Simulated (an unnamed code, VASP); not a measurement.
**One calculation of BaSr2O2, two programs**

The input INCAR:

```
PREC = Accurate
ENCUT = 520
EDIFF = 1E-6
ISMEAR = 0
SIGMA = 0.1
LREAL = False
LASPH = True
NELM = 80
ALGO = Normal
ISIF = 2
LWAVE = False
LCHARG = False
GGA = PE
NBANDS = 29
```

The input KPOINTS:

```
regular mesh
0
Gamma
  6 6 4
```

File POSCAR:

```
BaSr2O2
1.0
    4.4695030239      0.0000000000      0.0000000000
   -2.2347515119      3.8707031610      0.0000000000
    0.0000000000      0.0000000000      7.5883405605
Ba Sr O
1 2 2
Direct
    0.0000000000      0.0000000000      0.0000000000
    0.3333333333      0.6666666667      0.6200000000
    0.6666666667      0.3333333333      0.3800000000
    0.3333333333      0.6666666667      0.2600000000
    0.6666666667      0.3333333333      0.7400000000
```

Input for the unnamed code:

```yaml
crystal:
  lattice:
    - [4.4695030239, 0.0, 0.0]
    - [-2.2347515119, 3.870703161, 0.0]
    - [0.0, 0.0, 7.5883405605]
  atoms:
    - { symbol: Ba, position: [0.0, 0.0, 0.0] }
    - { symbol: Sr, position: [0.3333333333, 0.6666666667, 0.62] }
    - { symbol: Sr, position: [0.6666666667, 0.3333333333, 0.38] }
    - { symbol: O, position: [0.3333333333, 0.6666666667, 0.26] }
    - { symbol: O, position: [0.6666666667, 0.3333333333, 0.74] }
basis:
  ecutwfc: 420
kpoints:
  mp_grid: { grid: [6, 6, 4] }
hamiltonian:
  xc: pbe
scf:
  occupations: { method: gaussian, width: 0.1 }
  lower_state_search: "off"
output:
  forces: true
  stress: true
  eigenvalues: true
```

Alike in both runs: task single point; functional PBE; k mesh 6 × 6 × 4; occupations gaussian, width 0.1 eV; no spin polarisation.

```csv
,VASP,unnamed code
version,VASP 6.6.1,unnamed code
potentials or method,"VASP PAW PBE potentials, release 64 (Ba_sv, Sr_sv, O)","scalar-relativistic, plane waves, PAW"
plane-wave cutoff (eV),520,420
valence electrons in the cell,42,42
```

```tsv
	VASP	unnamed code	unnamed code less VASP
gap on the k mesh at the Fermi level (eV)	none	none	-
pressure (GPa)	-4.4	-4.7	-0.29
traceless stress, the component that is largest in VASP (GPa)	1.21	1.16	-0.053
rms of the force components (eV/Å)	0.405	0.398	-0.0074
```

Atom by atom the forces differ by 0.008 eV/Å (rms over components). A gap of «none» marks a metal or a gap that the smearing closes.

Neither program's run includes spin-orbit coupling.

Run times:

- unnamed code: 6.5 s of wall time on 1 thread of an Arm Neoverse V1, started by `dft run input.yaml --threads 1 --pin off --max-ram 2560MiB --backend cpu --events-out ev --progress --plain --runs-dir out`.

Each run was timed once on a shared host, so it is rough. A run may also have computed things that aren't shown. The unnamed code was a development build.
